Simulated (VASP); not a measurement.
Wanted: the native input for a VASP 6.6.1 run.

| Quantity | Value |
| --- | --- |
| Task | single point |
| Functional | PBE |
| Potentials or basis | VASP PAW PBE potentials, release 64 (Sn_d, Pb_d, Se) |
| Cutoff | 520 eV |
| k mesh | 8 × 8 × 4 |
| Occupations | gaussian, width 0.1 eV |
| Spin | no spin polarisation |
| Dipole correction | no |
| Further INCAR settings | ALGO = Normal; EDIFF = 1e-06; NBANDS = 50 |

The structure of SnPb3Se4 lies in POSCAR:

```
SnPb3Se4
1.0
    4.3711701000      0.0000000000      0.0000000000
    0.0000000000      4.3711701000      0.0000000000
    0.0000000000      0.0000000000     12.3633824000
Sn Pb Se
1 3 4
Direct
    0.5000000000      0.5000000000      0.0000000000
    0.0000000000      0.0000000000      0.7512600000
    0.0000000000      0.0000000000      0.2487400000
    0.5000000000      0.5000000000      0.5000000000
    0.0000000000      0.0000000000      0.0000000000
    0.5000000000      0.5000000000      0.2460470000
    0.0000000000      0.0000000000      0.5000000000
    0.5000000000      0.5000000000      0.7539530000
```

These files were run (other wordings do the same):

INCAR

```
SYSTEM = SnPb3Se4
  ALGO = Normal
  EDIFF = 1E-6
  ENCUT = 520
  GGA = PE
  ISIF = 2
  ISMEAR = 0
  LASPH = .TRUE.
  LCHARG = .FALSE.
  LREAL = .FALSE.
  LWAVE = .FALSE.
  NBANDS = 50
  NELM = 80
  PREC = Accurate
  SIGMA = 0.1
```

KPOINTS

```
k-points
0
G
  8 8 4
  0 0 0
```

Potentials or basis: VASP PAW PBE potentials, release 64 (Sn_d, Pb_d, Se).

Command:

```sh
$ cat potpaw_PBE.64/Sn_d/POTCAR potpaw_PBE.64/Pb_d/POTCAR potpaw_PBE.64/Se/POTCAR > POTCAR
$ mpirun -np 1 vasp_std > vasp.out
```

Results of the run:

* Pressure: 0.0 GPa
* Band gap on the k mesh: 0.02 eV

Caveat: the smearing spreads over this small gap; spin-orbit coupling is left out, which moves the levels of the heavy elements.

It took 4.2 min on 1 thread of Intel(R) Xeon(R) 6975P-C (Granite Rapids), on a shared host, peak memory 0.65 GiB.
